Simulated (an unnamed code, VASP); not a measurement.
## Sc2Cu3 in VASP and in the unnamed code

Contents of INCAR:

```
ALGO = Normal
EDIFF = 1E-7
EDIFFG = -0.04
ENCUT = 600
GGA = PE
IBRION = 2
ISIF = 3
ISMEAR = 0
LASPH = True
LCHARG = False
LREAL = False
LWAVE = False
NELM = 60
NSW = 90
PREC = Accurate
SIGMA = 0.1
```

KPOINTS

```
k-points
0
Gamma
  4 4 4
```

Contents of POSCAR:

```
Sc2Cu3
1.0
    4.2266385500      0.0000000000      0.0000000000
    0.0000000000      4.2266385500      0.0000000000
    0.0000000000      0.0000000000      4.2266385500
Sc Cu
2 3
Direct
    0.5000000000      0.5000000000      0.5000000000
    0.0000000000      0.0000000000      0.0000000000
    0.5000000000      0.0000000000      0.0000000000
    0.0000000000      0.5000000000      0.0000000000
    0.0000000000      0.0000000000      0.5000000000
```

Input for the unnamed code:

```yaml
crystal:
  lattice:
    - [4.22663855, 0.0, 0.0]
    - [0.0, 4.22663855, 0.0]
    - [0.0, 0.0, 4.22663855]
  atoms:
    - { symbol: Sc, position: [0.5, 0.5, 0.5] }
    - { symbol: Sc, position: [0.0, 0.0, 0.0] }
    - { symbol: Cu, position: [0.5, 0.0, 0.0] }
    - { symbol: Cu, position: [0.0, 0.5, 0.0] }
    - { symbol: Cu, position: [0.0, 0.0, 0.5] }
basis:
  ecutwfc: 420
kpoints:
  mp_grid: { grid: [4, 4, 4] }
hamiltonian:
  xc: pbe
scf:
  occupations: { method: gaussian, width: 0.1 }
  lower_state_search: "off"
output:
  forces: true
  stress: true
  eigenvalues: true
relax:
  adjacent_minimum: "off"
  f_tol: 0.04
  max_steps: 70
  cell: { stress_tol: 0.4 }
```

Change from the starting cell: species swapped into the Tl2F3 type (Pm-3m, No. 221).

Alike in both runs: task relaxation of cell and atoms; functional PBE; k mesh 4 × 4 × 4; occupations gaussian, width 0.1 eV; no spin polarisation.

```csv
,VASP,unnamed code
version,VASP 6.6.1,unnamed code
potentials or method,"VASP PAW PBE potentials, release 64 (Sc_sv, Cu), cutoff 600 eV","scalar-relativistic, plane waves, PAW"
valence electrons in the cell,55,79
```

|  | VASP | unnamed code | unnamed code less VASP |
| --- | --- | --- | --- |
| gap on the k mesh at the Fermi level, each at its own relaxed structure (eV) | none | none | - |
| relaxed volume (Å³/atom) | 20.46 | 20.23 | -0.238 |
| relaxed cell length with the largest relative difference (Å) | 4.677 | 4.659 | -0.0182 |

A gap of «none» marks a metal or a gap that the smearing closes. VASP's potentials hold 55 valence electrons a cell and the unnamed code's 79, so a difference there can come from the potentials and not from the codes.

The k mesh is coarse, so the values compare programs but aren't converged. Noted on VASP's run: the volume moved by over 15 %.

Cost of the runs:

|  | VASP | unnamed code |
| --- | --- | --- |
| wall time | not given | 28 s |
| run on | 1 core | 1 thread |
| processor | Intel Xeon 6975P-C (Granite Rapids) | AMD EPYC 7R43 (Zen 3) |
| launch command | `mpirun -np 1 vasp_std > vasp.out` | `dft run input.yaml --threads 1 --pin off --max-ram 2560MiB --backend cpu --events-out ev --progress --plain --runs-dir out` |

Each time is that of a single run on a host shared with other jobs, which can slow it. The unnamed code's time covers its whole relaxation, of 8 steps. The unnamed code was a development build.
